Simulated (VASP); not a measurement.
# Zn9O8 (a cell with a defect) in VASP: a series of runs, part 3 of 3

VASP 6.6.1.

**5. Single point, PBE+D3(BJ)**

Input file INCAR:

```
SYSTEM = Zn9O8
ALGO = Normal
EDIFF = 1E-7
ENCUT = 520
GGA = PE
ISIF = 2
ISMEAR = -1
IVDW = 12
LASPH = .TRUE.
LCHARG = .TRUE.
LELF = .TRUE.
LREAL = Auto
LVHAR = .TRUE.
LWAVE = .FALSE.
NBANDS = 92
NELM = 80
PREC = Accurate
SIGMA = 0.05
```

Input file KPOINTS:

```
k-points
0
G
  2 2 2
  0 0 0
```

Input file POSCAR:

```
Zn9O8
1.0
   -3.2533000000     -5.6348810000      0.0000000000
    4.8799500000     -2.8174400000      0.0000000000
    0.0000000000      0.0000000000      5.2073000000
Zn O
9 8
Direct
    0.4645518043      0.3239841361     -0.0057035316
    0.5758540283      0.6259338539      0.5977761988
    0.2052562165      0.8829311877     -0.0694409771
    0.4039846710      0.0204066292      0.4496956196
   -0.0334072709      0.3700685715     -0.0164768690
   -0.0515329148      0.8047311895      0.4816507595
    0.7052939088      0.8762041975      0.0659266799
    0.8049086432      0.2783859033      0.5084976859
    0.1657792174      0.4605435564      0.5304092332
    0.5110201235      0.3284053664      0.3445355559
    0.4467484494      0.6913814138      0.9732682964
    0.2420969414      0.7827362943      0.5576210320
    0.2226999394      0.2246764235      0.8190232942
    0.0364282916      0.1738567323      0.3120619131
   -0.0326863703      0.6967615307      1.0343172085
    0.6957926677      0.9454650736      0.4285714286
    0.7172752323      0.1781189384      0.8850651969
```

Potentials or basis: VASP PAW PBE potentials, release 64 (Zn, O).

On the command line:

```sh
> cat potpaw_PBE.64/Zn/POTCAR potpaw_PBE.64/O/POTCAR > POTCAR
> mpirun -np 1 vasp_std > vasp.out
```

OUTCAR:

```text
SYSTEM = Zn9O8
   EDIFF = 1E-7
   ENCUT = 520
   GGA = PE
   ISIF = 2
   ISMEAR = -1
   IVDW = 12
   LASPH = .TRUE.
   LREAL = Auto
   NELM = 80
   PREC = Accurate
 IVDW          = 12

 ion  position               nearest neighbor table
   1  0.465  0.324  0.994-  10 1.85  13 1.90  17 1.92  11 2.08   2 2.77   4 2.95   7 2.99   3 3.02

   2  0.576  0.626  0.598-  16 2.15  11 2.16  10 2.17  12 2.35   8 2.50   4 2.61   6 2.69   1 2.77
                             9 2.85   7 2.94
   3  0.205  0.883  0.931-  11 1.92  15 1.95  13 2.01  12 2.04   6 2.91   4 2.92   1 3.02
   4  0.404  0.020  0.450-  12 1.79  16 1.95  10 1.95   2 2.61   7 2.92   3 2.92   1 2.95   9 2.95
                             8 3.00
   5  0.967  0.370  0.984-  15 1.86  17 2.02  13 2.04  14 2.09   8 2.74   9 2.74   8 2.97
   6  0.948  0.805  0.482-  16 1.85  12 1.95  14 2.33  15 2.41   9 2.41   2 2.69   7 2.71   8 2.83
                             3 2.91
   7  0.705  0.876  0.066-  16 1.93  17 1.95  15 1.99  11 2.04   6 2.71   4 2.92   2 2.94   1 2.99

   8  0.805  0.278  0.508-  14 1.91  16 2.05  10 2.11  17 2.12   2 2.50   9 2.57   5 2.74   6 2.83
                             5 2.97   4 3.00
   9  0.166  0.461  0.530-  12 1.89  13 2.04  14 2.15   6 2.41   8 2.57   5 2.74   2 2.85   4 2.95

  10  0.511  0.328  0.345-   1 1.85   4 1.95   8 2.11   2 2.17
  11  0.447  0.691  0.973-   3 1.92   7 2.04   1 2.08   2 2.16
  12  0.242  0.783  0.558-   4 1.79   9 1.89   6 1.95   3 2.04   2 2.35
  13  0.223  0.225  0.819-   1 1.90   3 2.01   9 2.04   5 2.04
  14  0.036  0.174  0.312-   8 1.91   5 2.09   9 2.15   6 2.33
  15  0.967  0.697  0.034-   5 1.86   3 1.95   7 1.99   6 2.41
  16  0.696  0.945  0.429-   6 1.85   7 1.93   4 1.95   8 2.05   2 2.15
  17  0.717  0.178  0.885-   1 1.92   7 1.95   5 2.02   8 2.12

  LATTYP: Found a simple orthorhombic cell.
 ALAT       =     5.2073000000
 B/A-ratio  =     1.0821117795
 C/A-ratio  =     1.2495151217

  Lattice vectors:

 A1 = (   0.0000000000,   0.0000000000,  -5.2073000000)
 A2 = (   4.8799500000,  -2.8174400000,   0.0000000000)
 A3 = (  -3.2533000000,  -5.6348810000,   0.0000000000)

Analysis of symmetry for initial positions (statically):
=====================================================================
 Subroutine PRICEL returns:
 Original cell was already a primitive cell.

 Routine SETGRP: Setting up the symmetry group for a
 simple orthorhombic supercell.

 Subroutine GETGRP returns: Found  1 space group operations
 (whereof  1 operations were pure point group operations)
 out of a pool of  8 trial point group operations.

The static configuration has the point symmetry C_1 .

Analysis of symmetry for dynamics (positions and initial velocities):
=====================================================================
 Subroutine PRICEL returns:
 Original cell was already a primitive cell.

 Routine SETGRP: Setting up the symmetry group for a
 simple orthorhombic supercell.

 Subroutine GETGRP returns: Found  1 space group operations
 (whereof  1 operations were pure point group operations)
 out of a pool of  8 trial point group operations.

The dynamic configuration has the point symmetry C_1 .

 Subroutine INISYM returns: Found  1 space group operations
 (whereof  1 operations are pure point group operations),
 and found     1 'primitive' translations
[... 84 lines left out ...]
  0.000000  0.500000  0.000000      1.000000
  0.500000  0.500000  0.000000      1.000000
  0.000000  0.000000  0.500000      1.000000
  0.500000  0.000000  0.500000      1.000000
  0.000000  0.500000  0.500000      1.000000
  0.500000  0.500000  0.500000      1.000000
   k-points           NKPTS =      8   k-points in BZ     NKDIM =      8   number of bands    NBANDS=     92
   number of dos      NEDOS =    301   number of ions     NIONS =     17
   total plane-waves  NPLWV =  80640
   dimension x,y,z NGX =    48 NGY =   42 NGZ =   40
   dimension x,y,z NGXF=    96 NGYF=   84 NGZF=   80
   ions per type =               9   8
   NGX,Y,Z   is equivalent  to a cutoff of  12.26, 12.39, 12.77 a.u.
   NGXF,Y,Z  is equivalent  to a cutoff of  24.53, 24.78, 25.54 a.u.
 SYSTEM =  Zn9O8
   PREC   = accura    normal or accurate (medium, high low for compatibility)
   ISTART =      0    job   : 0-new  1-cont  2-samecut
   ICHARG =      2    charge: 1-file 2-atom 10-const
   ISPIN  =      1    spin polarized calculation?
   LNONCOLLINEAR =      F non collinear calculations
   LSORBIT =      F    spin-orbit coupling
   LASPH  =      T    aspherical Exc in radial PAW
   ENCUT  =  520.0 eV  38.22 Ry    6.18 a.u.  12.10 10.48  9.68*2*pi/ulx,y,z
   NELM   =     80;   NELMIN=  2; NELMDL= -5     # of ELM steps
   EDIFF  = 0.1E-06   stopping-criterion for ELM
   LREAL  =      T    real-space projection
   EDIFFG = 0.1E-05   stopping-criterion for IOM
   NSW    =      0    number of steps for IOM
   IBRION =     -1    ionic relax: 0-MD 1-quasi-New 2-CG
   NFREE  =      0    steps in history (QN), initial steepest desc. (CG)
   ISIF   =      2    stress and relaxation
   ISYM   =      2    0-nonsym 1-usesym 2-fastsym
   POTIM  = 0.5000    time-step for ionic-motion
   TEBEG  =    0.0;   TEEND  =   0.0 temperature during run
   PSTRESS=    0.0 pullay stress
   NELECT =     156.0000    total number of electrons
   NUPDOWN=      -1.0000    fix difference up-down
   EMIN   =  10.00;   EMAX   =-10.00  energy-range for DOS
   EFERMI =   0.00;   METHOD = LEGACY
   ISMEAR =    -1;   SIGMA  =   0.05  broadening in eV -4-tet -1-fermi 0-gaus
   EFERMI_NEDOS =   21; number of points for ismear=-14 and -15
   IALGO  =     38    algorithm
   IMIX   =      4    mixing-type and parameters
     AMIX     =   0.40;   BMIX     =  1.00
     AMIX_MAG =   1.60;   BMIX_MAG =  1.00
  volume/ion in A,a.u.               =      11.23        75.79
  Fermi-wavevector in a.u.,A,eV,Ry     =   1.530497  2.892220 31.870584  2.342422
  Thomas-Fermi vector in A             =   2.637972
   LORBIT       =      0    0 simple, 1 ext, 2 COOP (PROOUT), +10 PAW based schemes
   GGA     = PE    functional components
   LHFCALC =     F    Hartree Fock is set to
   AEXX    =    0.0000 exact exchange contribution
   IVDW    =    12    specifies the selected vdW correction
   LEPSILON=     F    determine dielectric tensor
   LRPA    =     F    only Hartree local field effects (RPA)
 non-spin polarized calculation
  energy-cutoff  :      520.00
  volume of cell :      190.92
 maximum number of plane-waves:      5152
   NGX = 25   NGY = 21   NGZ = 19

 number of electron     155.9999994 magnetization

 Free energy of the ion-electron system (eV)
  ---------------------------------------------------
  ext. energy  EPLUGINS =         0.00000000
  ---------------------------------------------------
  free energy    TOTEN  =       -65.81288311 eV

  energy without entropy =      -65.80780260  energy(sigma->0) =      -65.81034286

 E-fermi :   3.4954     XC(G=0): -11.4749

 val. band max:        3.3284639372   @ k =   0.5000   0.0000   0.5000
 cond. band min:       3.6464115620   @ k =   0.5000   0.0000   0.0000
 fundamental gap:      0.3179476248
 Fermi energy:         3.4953516752

 k-point     1 :       0.0000    0.0000    0.0000
  band No.  band energies     occupation
      1     -17.2154      2.00000
      2     -16.6362      2.00000
      3     -15.8887      2.00000
      4     -15.4895      2.00000
      5     -15.3594      2.00000
      6     -15.1055      2.00000
[... 733 lines left out ...]
     89       9.8099      0.00000
     90       9.9279      0.00000
 [bands above 90 left out]

------------------------ aborting loop because EDIFF is reached ----------------------------------------

 Edisp (eV)   -4.28662

 E8    (eV) :    -1.6321

  FORCE on cell =-STRESS in cart. coord.  units (eV):
  Direction    XX          YY          ZZ          XY          YZ          ZX
  --------------------------------------------------------------------------------------
  -------------------------------------------------------------------------------------
  Total      14.21656     9.26862    14.15986     2.54751    -1.94593    -3.20471
  in kB     119.30359    77.78113   118.82779    21.37838   -16.32997   -26.89352
  external pressure =      105.30 kB  Pullay stress =        0.00 kB

 VOLUME and BASIS-vectors are now :
 -----------------------------------------------------------------------------
  energy-cutoff  :      520.00
  volume of cell :      190.92
      direct lattice vectors                 reciprocal lattice vectors
    -3.253300000 -5.634881000  0.000000000    -0.076845039 -0.133099534  0.000000000
     4.879950000 -2.817440000  0.000000000     0.153690106 -0.088733022  0.000000000
     0.000000000  0.000000000  5.207300000     0.000000000  0.000000000  0.192038100

 POSITION                                       TOTAL-FORCE (eV/Angst)
 -----------------------------------------------------------------------------------
      0.06970     -3.53050      5.17760         0.929668     -0.503557     -0.550852
      1.18110     -5.00840      3.11280        -0.467267     -0.151984      0.319172
      3.64090     -3.64420      4.84570         0.534150      0.364352      0.647797
     -1.21470     -2.33390      2.34170         2.276996     -1.094436     -0.534054
     -1.33870     -6.48928      5.12150        -0.978751      0.827402      0.602862
      0.84140     -7.61178      2.50810        -0.716551     -0.120141     -0.542239
[... 9 lines left out ...]
      2.35020     -6.58450      2.23170        -0.263003      1.565707      0.490622
     -1.46430     -4.54360      4.60880        -0.204622     -0.718176     -0.403022
 -----------------------------------------------------------------------------------
    total drift:                                0.002042      0.001273     -0.007437

  FREE ENERGIE OF THE ION-ELECTRON SYSTEM (eV)
  ---------------------------------------------------
  free  energy   TOTEN  =       -70.0994981707 eV

  energy  without entropy=      -70.0944176646  energy(sigma->0) =      -70.09695792
```

Run time: 4.1 min. Hardware: 1 thread of Intel Xeon Platinum 8259CL at 2.50GHz (Skylake/Cascade Lake), shared host; peak memory 0.32 GiB.

Results:

```yaml
Free_energy: -70.0995 eV
Pressure: 10.5 GPa
Largest_force: 2.651 eV/Å
Band_gap_on_the_k_mesh: 0.32 eV
Dispersion_energy_per_atom: -0.252 eV
```

Forces in eV/Å, atoms in the order of the input:
```
Zn   0.930 -0.504 -0.551
Zn  -0.467 -0.152  0.319
Zn   0.534  0.364  0.648
Zn   2.277 -1.094 -0.534
Zn  -0.979  0.827  0.603
Zn  -0.717 -0.120 -0.542
Zn  -0.465  0.308 -1.370
Zn   1.152  0.321  0.477
Zn  -2.271  1.150 -0.741
O    1.217  0.428  2.184
O   -0.691 -1.418 -0.218
O   -0.570  0.829 -0.394
O   -0.135  0.173 -0.295
O   -0.344 -1.371 -0.278
O    0.995 -0.590  0.604
O   -0.263  1.566  0.491
O   -0.205 -0.718 -0.403
```

Caveat: the k points lie up to 0.60 Å⁻¹ apart.

**6. The runs side by side**

| cell | gap on the mesh (eV) | pressure (GPa) | largest force (eV/Å) |
| --- | --- | --- | --- |
| as given, atomic positions A | 0.68 | 14.9 | 0.10 |
| as given, atomic positions B | 0.52 | 16.2 | 5.22 |
| as given, atomic positions C | 0.09 | 13.7 | 4.44 |
| as given, atomic positions D | 0.32 | 10.5 | 2.65 |

Alike in all rows: task single point; level PBE+D3(BJ); potentials or basis VASP PAW PBE potentials, release 64 (Zn, O); no spin polarisation; k mesh 2 × 2 × 2; cutoff (eV) 520; smearing fermi-dirac 0.05 eV.

Caveats: all runs use coarse meshes.

Absolute energies hang on the potentials; compare differences alone.
